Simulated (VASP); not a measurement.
# Au (Imm2) in VASP: single point with PBE

Aim: the single point of Au with PBE.

Everything below comes from runs of VASP 6.6.1. Logs are shortened: lines on timing, memory, paths and dates and some standing lists are left out, and cuts for length are marked.

## 1. The cell of the first run

The structure is orthorhombic, space group Imm2 (No. 44). Conventional cell: a = 5.786 Å, b = 8.182 Å, c = 5.786 Å, α = 90.00°, β = 90.00°, γ = 90.00°. Within 3.7 Å of Au (site symmetry mm2) lie 12 Au at 2.79 to 2.99 Å. Within 3.7 Å of Au (site symmetry mm2) lie 12 Au at 2.79 to 2.99 Å. Au (site symmetry 1) has 12 Au at 2.84 to 2.94 Å within 3.7 Å. Within 3.8 Å of Au (site symmetry mm2) lie 12 Au at 2.89 Å. Within 3.8 Å of Au (site symmetry mm2) lie 12 Au at 2.89 Å.

## 2. Single point, PBE (atom 1 (Au) moved -0.100 Å towards its neighbour atom 2 (Au) at 2.893 Å)

INCAR

```
SYSTEM = Au
PREC = Accurate
ENCUT = 520
EDIFF = 1E-7
ISMEAR = 0
SIGMA = 0.15
LREAL = .FALSE.
LASPH = .TRUE.
NELM = 100
ALGO = Fast
ISIF = 2
LWAVE = .FALSE.
LCHARG = .TRUE.
GGA = PE
LELF = .TRUE.
LVHAR = .TRUE.
NBANDS = 54
```

KPOINTS

```
regular mesh
0
G
  10 10 10
  0 0 0
```

POSCAR

```
Au
1.0
   -4.0910000000     -4.0910000000      0.0000000000
    0.0000000000     -4.0910000000      4.0910000000
   -4.0910000000      0.0000000000      4.0910000000
Au
8
Direct
    0.5172844483      0.0000000000      0.0000000000
    0.0000000000      0.0000000000      0.0000000000
    0.5000000000      0.5000000000      0.0000000000
    0.0000000000      0.5000000000      0.0000000000
    0.5000000000      0.0000000000      0.5000000000
    0.0000000000      0.0000000000      0.5000000000
    0.5000000000      0.5000000000      0.5000000000
    0.0000000000      0.5000000000      0.5000000000
```

Potentials or basis: VASP PAW PBE potentials, release 64 (Au).

Launch:

```console
cat potpaw_PBE.64/Au/POTCAR > POTCAR
mpirun -np 1 vasp_std > vasp.out
```

OUTCAR:

```text
SYSTEM = Au
   PREC = Accurate
   ENCUT = 520
   EDIFF = 1E-7
   ISMEAR = 0
   LREAL = .FALSE.
   LASPH = .TRUE.
   NELM = 100
   ISIF = 2
   GGA = PE

 ion  position               nearest neighbor table
   1  0.517  0.000  0.000-   2 2.79   3 2.84   5 2.84   6 2.84   4 2.84   7 2.89   7 2.89   5 2.94
                             3 2.94   4 2.94   6 2.94   2 2.99
   2  0.000  0.000  0.000-   1 2.79   4 2.89   6 2.89   5 2.89   6 2.89   8 2.89   3 2.89   4 2.89
                             8 2.89   3 2.89   5 2.89   1 2.99
   3  0.500  0.500  0.000-   1 2.84   7 2.89   5 2.89   7 2.89   8 2.89   4 2.89   2 2.89   5 2.89
                             2 2.89   4 2.89   8 2.89   1 2.94
   4  0.000  0.500  0.000-   1 2.84   2 2.89   3 2.89   8 2.89   6 2.89   7 2.89   8 2.89   2 2.89
                             6 2.89   3 2.89   7 2.89   1 2.94
   5  0.500  0.000  0.500-   1 2.84   7 2.89   6 2.89   2 2.89   3 2.89   3 2.89   7 2.89   8 2.89
                             2 2.89   6 2.89   8 2.89   1 2.94
   6  0.000  0.000  0.500-   1 2.84   2 2.89   5 2.89   8 2.89   2 2.89   4 2.89   4 2.89   7 2.89
                             8 2.89   5 2.89   7 2.89   1 2.94
   7  0.500  0.500  0.500-   3 2.89   5 2.89   8 2.89   3 2.89   4 2.89   5 2.89   6 2.89   4 2.89
                             6 2.89   8 2.89   1 2.89   1 2.89
   8  0.000  0.500  0.500-   4 2.89   6 2.89   7 2.89   2 2.89   3 2.89   4 2.89   2 2.89   5 2.89
                             6 2.89   3 2.89   5 2.89   7 2.89

  LATTYP: Found a face centered cubic cell.
 ALAT       =     8.1820000000

  Lattice vectors:

 A1 = (  -4.0910000000,  -4.0910000000,   0.0000000000)
 A2 = (   0.0000000000,  -4.0910000000,   4.0910000000)
 A3 = (  -4.0910000000,   0.0000000000,   4.0910000000)

Analysis of symmetry for initial positions (statically):
=====================================================================
 Subroutine PRICEL returns:
 Original cell was already a primitive cell.

 Routine SETGRP: Setting up the symmetry group for a
 face centered cubic supercell.

 Subroutine GETGRP returns: Found  4 space group operations
 (whereof  4 operations were pure point group operations)
 out of a pool of 48 trial point group operations.

The static configuration has the point symmetry C_2v.

Analysis of symmetry for dynamics (positions and initial velocities):
=====================================================================
 Subroutine PRICEL returns:
 Original cell was already a primitive cell.

 Routine SETGRP: Setting up the symmetry group for a
 face centered cubic supercell.

 Subroutine GETGRP returns: Found  4 space group operations
 (whereof  4 operations were pure point group operations)
 out of a pool of 48 trial point group operations.

The dynamic configuration has the point symmetry C_2v.

 Subroutine INISYM returns: Found  4 space group operations
 (whereof  4 operations are pure point group operations),
 and found     1 'primitive' translations

----------------------------------------------------------------------------------------

                                     Primitive cell

  volume of cell :     136.9363

  direct lattice vectors                    reciprocal lattice vectors
    -4.091000000 -4.091000000  0.000000000    -0.122219506 -0.122219506 -0.122219506
     0.000000000 -4.091000000  4.091000000     0.122219506 -0.122219506  0.122219506
    -4.091000000  0.000000000  4.091000000    -0.122219506  0.122219506  0.122219506

  length of vectors
     5.785547684  5.785547684  5.785547684     0.211690394  0.211690394  0.211690394

  position of ions in fractional coordinates (direct lattice)
     0.517284448  0.000000000  0.000000000
     0.000000000  0.000000000  0.000000000
     0.500000000  0.500000000  0.000000000
     0.000000000  0.500000000  0.000000000
     0.500000000  0.000000000  0.500000000
     0.000000000  0.000000000  0.500000000
     0.500000000  0.500000000  0.500000000
     0.000000000  0.500000000  0.500000000

  ion indices of the primitive-cell ions
   primitive index   ion index
                 1           1
                 2           2
                 3           3
                 4           4
                 5           5
                 6           6
                 7           7
                 8           8

----------------------------------------------------------------------------------------

 KPOINTS: regular mesh

Automatic generation of k-mesh.
 Grid dimensions read from file:
 generate k-points for:   10   10   10

 Generating k-lattice:

  Cartesian coordinates                     Fractional coordinates (reciprocal lattice)
    -0.012221951 -0.012221951 -0.012221951     0.100000000  0.000000000  0.000000000
     0.012221951 -0.012221951  0.012221951     0.000000000  0.100000000  0.000000000
    -0.012221951  0.012221951  0.012221951     0.000000000  0.000000000  0.100000000

  Length of vectors
     0.021169039  0.021169039  0.021169039

  Shift w.r.t. Gamma in fractional coordinates (k-lattice)
     0.000000000  0.000000000  0.000000000

 Subroutine IBZKPT returns following result:
 ===========================================

 Found    171 irreducible k-points:

 Following reciprocal coordinates:
            Coordinates               Weight
  0.000000  0.000000  0.000000      1.000000
  0.100000  0.000000  0.000000      4.000000
  0.000000  0.100000  0.000000      4.000000
  0.200000  0.000000  0.000000      4.000000
  0.000000  0.200000  0.000000      4.000000
  0.300000  0.000000  0.000000      4.000000
[... 16 lines left out ...]
  0.000000  0.400000  0.100000      4.000000
  0.100000  0.000000  0.400000      8.000000
 [... further k-points ...]
   k-points           NKPTS =    171   k-points in BZ     NKDIM =    171   number of bands    NBANDS=     54
   number of dos      NEDOS =    301   number of ions     NIONS =      8
   total plane-waves  NPLWV = 110592
   dimension x,y,z NGX =    48 NGY =   48 NGZ =   48
   dimension x,y,z NGXF=    96 NGYF=   96 NGZF=   96
   ions per type =               8
   NGX,Y,Z   is equivalent  to a cutoff of  13.79, 13.79, 13.79 a.u.
   NGXF,Y,Z  is equivalent  to a cutoff of  27.59, 27.59, 27.59 a.u.
 SYSTEM =  Au
   PREC   = accura    normal or accurate (medium, high low for compatibility)
   ISTART =      0    job   : 0-new  1-cont  2-samecut
   ICHARG =      2    charge: 1-file 2-atom 10-const
   ISPIN  =      1    spin polarized calculation?
   LNONCOLLINEAR =      F non collinear calculations
   LSORBIT =      F    spin-orbit coupling
   LASPH  =      T    aspherical Exc in radial PAW
   ENCUT  =  520.0 eV  38.22 Ry    6.18 a.u.  10.76 10.76 10.76*2*pi/ulx,y,z
   NELM   =    100;   NELMIN=  2; NELMDL= -5     # of ELM steps
   EDIFF  = 0.1E-06   stopping-criterion for ELM
   LREAL  =      F    real-space projection
   EDIFFG = 0.1E-05   stopping-criterion for IOM
   NSW    =      0    number of steps for IOM
   IBRION =     -1    ionic relax: 0-MD 1-quasi-New 2-CG
   NFREE  =      0    steps in history (QN), initial steepest desc. (CG)
   ISIF   =      2    stress and relaxation
   ISYM   =      2    0-nonsym 1-usesym 2-fastsym
   POTIM  = 0.5000    time-step for ionic-motion
   TEBEG  =    0.0;   TEEND  =   0.0 temperature during run
   PSTRESS=    0.0 pullay stress
   NELECT =      88.0000    total number of electrons
   NUPDOWN=      -1.0000    fix difference up-down
   EMIN   =  10.00;   EMAX   =-10.00  energy-range for DOS
   EFERMI =   0.00;   METHOD = LEGACY
   ISMEAR =     0;   SIGMA  =   0.15  broadening in eV -4-tet -1-fermi 0-gaus
   EFERMI_NEDOS =   21; number of points for ismear=-14 and -15
   IALGO  =     68    algorithm
   IMIX   =      4    mixing-type and parameters
     AMIX     =   0.40;   BMIX     =  1.00
     AMIX_MAG =   1.60;   BMIX_MAG =  1.00
  volume/ion in A,a.u.               =      17.12       115.51
  Fermi-wavevector in a.u.,A,eV,Ry     =   1.412742  2.669696 27.155058  1.995840
  Thomas-Fermi vector in A             =   2.534459
   LORBIT       =      0    0 simple, 1 ext, 2 COOP (PROOUT), +10 PAW based schemes
   GGA     = PE    functional components
   LHFCALC =     F    Hartree Fock is set to
   AEXX    =    0.0000 exact exchange contribution
   IVDW    =     0    specifies the selected vdW correction
   LEPSILON=     F    determine dielectric tensor
   LRPA    =     F    only Hartree local field effects (RPA)
 non-spin polarized calculation
 RMM-DIIS sequential band-by-band and
 Gauss-broadening in eV      SIGMA  =   0.15
  energy-cutoff  :      520.00
  volume of cell :      136.94
 maximum number of plane-waves:      3708
 NGX is ok and might be reduce to    48

 number of electron      88.0000001 magnetization

 Free energy of the ion-electron system (eV)
  ---------------------------------------------------
  ext. energy  EPLUGINS =         0.00000000
  ---------------------------------------------------
  free energy    TOTEN  =       -25.59340672 eV

  energy without entropy =      -25.57021025  energy(sigma->0) =      -25.58180848

 E-fermi :   9.3853     XC(G=0): -12.6893

 val. band max:        9.3841223800   @ k =   0.4000  -0.3000  -0.3000
 cond. band min:       9.3923842038   @ k =  -0.3000   0.3000   0.0000
 fundamental gap:      0.0082618238
 Fermi energy:         9.3852847115

 k-point     1 :       0.0000    0.0000    0.0000
  band No.  band energies     occupation
      1      -0.4097      2.00000
      2       2.1220      2.00000
      3       2.1228      2.00000
      4       2.1285      2.00000
      5       2.1312      2.00000
      6       2.3716      2.00000
[... 46 lines left out ...]
     53      15.1325      0.00000
     54      15.1375      0.00000

 k-point     2 :       0.1000    0.0000    0.0000
  band No.  band energies     occupation
      1      -0.3226      2.00000
      2       2.1261      2.00000
      3       2.1856      2.00000
      4       2.1928      2.00000
      5       2.1931      2.00000
      6       2.4199      2.00000
[... 46 lines left out ...]
     53      15.3450      0.00000
     54      15.3561      0.00000
[... 1195 lines left out ...]
     53      15.2157      0.00000
     54      17.2893      0.00000

 k-point    24 :       0.1000    0.0000    0.4000
  band No.  band energies     occupation
      1       0.7458      2.00000
      2       1.9731      2.00000
      3       2.7977      2.00000
      4       2.8130      2.00000
      5       2.8349      2.00000
      6       2.9080      2.00000
[... 46 lines left out ...]
     53      15.2054      0.00000
     54      17.2885      0.00000

 [... further k-points ...]
[... 5 lines left out ...]
  --------------------------------------------------------------------------------------
  -------------------------------------------------------------------------------------
  Total        6.6860657      6.6860657      6.6812203      0.0842149      0.0000000     -0.0000000
  in kB       78.2281016     78.2281016     78.1714094      0.9853287      0.0000000     -0.0000000
  external PRESSURE =      78.2092042 kB  Pullay stress =       0.0000000 kB

 VOLUME and BASIS-vectors are now :
 -----------------------------------------------------------------------------
  energy-cutoff  :      520.00
  volume of cell :      136.94
      direct lattice vectors                 reciprocal lattice vectors
    -4.091000000 -4.091000000  0.000000000    -0.122219506 -0.122219506 -0.122219506
     0.000000000 -4.091000000  4.091000000     0.122219506 -0.122219506  0.122219506
    -4.091000000  0.000000000  4.091000000    -0.122219506  0.122219506  0.122219506

 POSITION                                       TOTAL-FORCE (eV/Angst)
 -----------------------------------------------------------------------------------
     -2.11621     -2.11621      0.00000         0.538926      0.538926      0.000000
      0.00000      0.00000      0.00000        -0.343991     -0.343991      0.000000
     -2.04550     -4.09100      2.04550         0.049471     -0.150975      0.181591
      0.00000     -2.04550      2.04550        -0.150975      0.049471     -0.181591
     -4.09100     -2.04550      2.04550        -0.150975      0.049471      0.181591
     -2.04550      0.00000      2.04550         0.049471     -0.150975     -0.181591
     -4.09100     -4.09100      4.09100         0.029684      0.029684     -0.000000
     -2.04550     -2.04550      4.09100        -0.021611     -0.021611      0.000000
 -----------------------------------------------------------------------------------
    total drift:                               -0.000007     -0.000007     -0.000000

  FREE ENERGIE OF THE ION-ELECTRON SYSTEM (eV)
  ---------------------------------------------------
  free  energy   TOTEN  =       -25.5934067177 eV

  energy  without entropy=      -25.5702102513  energy(sigma->0) =      -25.58180848
```

Run time: 47 min. Hardware: 1 thread of Oxide Virtual Turin-like, shared host; peak memory 0.88 GiB.

What came out:

- Free energy: -25.5934 eV
- Pressure: 7.8 GPa
- Largest force: 0.762 eV/Å
- Band gap on the k mesh: zero (bands 44 and 45 overlap by 1.91 eV)

Forces on the atoms (eV/Å):
```
Au   0.539  0.539  0.000
Au  -0.344 -0.344  0.000
Au   0.049 -0.151  0.182
Au  -0.151  0.049 -0.182
Au  -0.151  0.049  0.182
Au   0.049 -0.151 -0.182
Au   0.030  0.030  0.000
Au  -0.022 -0.022  0.000
```

Caveat: the cell differs from its parent crystal (atom 1 (Au) moved -0.100 Å towards its neighbour atom 2 (Au) at 2.893 Å); the cell stands under pressure; spin-orbit coupling is left out, which moves the levels of the heavy elements.
